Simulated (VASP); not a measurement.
Here is a VASP 6.6.1 calculation.

File INCAR:

```
PREC = Accurate
ENCUT = 600
EDIFF = 1E-7
ISMEAR = 0
SIGMA = 0.05
LREAL = False
LASPH = True
NELM = 80
ALGO = Normal
ISIF = 4
LWAVE = False
LCHARG = False
GGA = PE
IBRION = 2
NSW = 60
EDIFFG = -0.01
```

Contents of KPOINTS:

```
Automatic mesh
0
Gamma
  14 14 14
```

The input POSCAR:

```
NiO
1.0
    1.4506443566      0.8375299098      2.3688792794
   -1.4506443566      0.8375299098      2.3688792794
    0.0000000000     -1.6750598196      2.3688792794
Ni O
1 1
Direct
    1.0000000000      0.0000000000      0.0000000000
    0.5000000000      0.5000000000      0.5000000000
```

Potentials or basis: VASP PAW PBE potentials, release 64 (Ni, O).

Run with:

```bash
$ cat potpaw_PBE.64/Ni/POTCAR potpaw_PBE.64/O/POTCAR > POTCAR
$ mpirun -np 1 vasp_std > vasp.out
```

Q: Estimate the band gap on the k mesh.

A: Zero (bands 8 and 9 overlap by 3.05 eV).

Final structure:
```cif
data_structure
_symmetry_space_group_name_H-M 'P 1'
_symmetry_Int_Tables_number 1
_cell_length_a 2.9013
_cell_length_b 2.9013
_cell_length_c 2.9013
_cell_angle_alpha 60.000
_cell_angle_beta 60.000
_cell_angle_gamma 60.000
_cell_volume 17.27
loop_
_atom_site_label
_atom_site_type_symbol
_atom_site_fract_x
_atom_site_fract_y
_atom_site_fract_z
_atom_site_occupancy
Ni1 Ni 0.00000 0.00000 0.00000 1
O1 O 0.50000 0.50000 0.50000 1
```

Caveat: the relaxation stopped at its first step, so nothing moved; the run has no spin polarisation; semilocal functionals often make such compounds metallic where correlation or magnetic order opens a gap, which also shifts bond lengths. Spin polarisation is off, so any magnetic state and its effect on volume and gap are missing.

The PBE cell relaxation behind this (2 atoms in its input) took 8.9 s of wall time on one MPI rank of Intel Xeon 6975P-C (Granite Rapids). The host was shared with other jobs.
